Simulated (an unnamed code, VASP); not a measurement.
**One calculation of V, two programs**

File INCAR:

```
SYSTEM = V
PREC = Accurate
ENCUT = 520
EDIFF = 1E-8
ISMEAR = -1
SIGMA = 0.03
LREAL = .FALSE.
LASPH = .TRUE.
NELM = 150
ALGO = Normal
ISIF = 2
LWAVE = .FALSE.
LCHARG = .FALSE.
ISPIN = 2
MAGMOM = 1.5
LORBIT = 11
LMAXMIX = 4
GGA = PE
LEFG = .TRUE.
NBANDS = 16
```

KPOINTS

```
Automatic mesh
0
G
  19 19 19
  0 0 0
```

Contents of POSCAR:

```
V
1.0
   -1.5130000000      1.5130000000      1.4676100000
    1.5130000000     -1.5130000000      1.4676100000
    1.5130000000      1.5130000000     -1.4676100000
V
1
Direct
    0.0000000000      0.0000000000      0.0000000000
```

Input for the unnamed code:

```yaml
crystal:
  lattice:
    - [-1.513, 1.513, 1.46761]
    - [1.513, -1.513, 1.46761]
    - [1.513, 1.513, -1.46761]
  atoms:
    - { symbol: V, position: [0.0, 0.0, 0.0], spin: 1.5 }
magnetization:
  spin_polarized: true
kpoints:
  mp_grid: { grid: [19, 19, 19] }
scf:
  occupations: { method: fermi_dirac, width: 0.03 }
hamiltonian:
  xc: pbe
  pseudopotentials: { kind: paw }
output:
  forces: true
  stress: true
  eigenvalues: true
  efg: { contact_densities: true }
```

Change from the starting cell: zz strain of -3 %, PAW files.

Alike in both runs: task electric field gradients; functional PBE; k mesh 19 × 19 × 19; occupations fermi-dirac, width 0.03 eV; collinear spin.

|  | VASP | unnamed code |
| --- | --- | --- |
| version | VASP 6.6.1 | unnamed code |
| potentials or method | VASP PAW PBE potentials, release 64 (V_sv) | PAW with the unnamed code's default frozen-core files, scalar-relativistic |
| plane-wave cutoff (eV) | 520 | 420 |
| valence electrons in the cell | 13 | 13 |

|  | VASP | unnamed code | unnamed code less VASP |
| --- | --- | --- | --- |
| pressure (GPa) | 0.5 | 0.2 | -0.23 |
| traceless stress, the component that is largest in VASP (GPa) | 2.51 | 2.50 | -0.010 |
| net moment per atom (μB) | 0.00 | 0.00 | 0.000 |
| size of Vzz on the site where it differs most (V/Å²) | 2.2 | 2.2 | -0.09 |

The functional is the same, so the differences come from potentials, cutoffs and numerics. The unnamed code's warnings: seeded moment not kept.

Cost of the runs:

|  | unnamed code | VASP |
| --- | --- | --- |
| wall time | 11 s | not given |
| run on | 1 thread | 1 core |
| processor | Intel Xeon Platinum 8488C (Sapphire Rapids) | Intel Xeon Platinum 8259CL (Skylake/Cascade Lake) |
| launch command | `dft run input.yaml --threads 1 --pin off --max-ram 3072MiB --backend cpu --events-out ev --progress --plain --runs-dir out` | `mpirun -np 1 vasp_std > vasp.out` |

Each time is that of a single run on a host shared with other jobs, which can slow it. A time includes anything else that the run computed. The unnamed code was a development build.
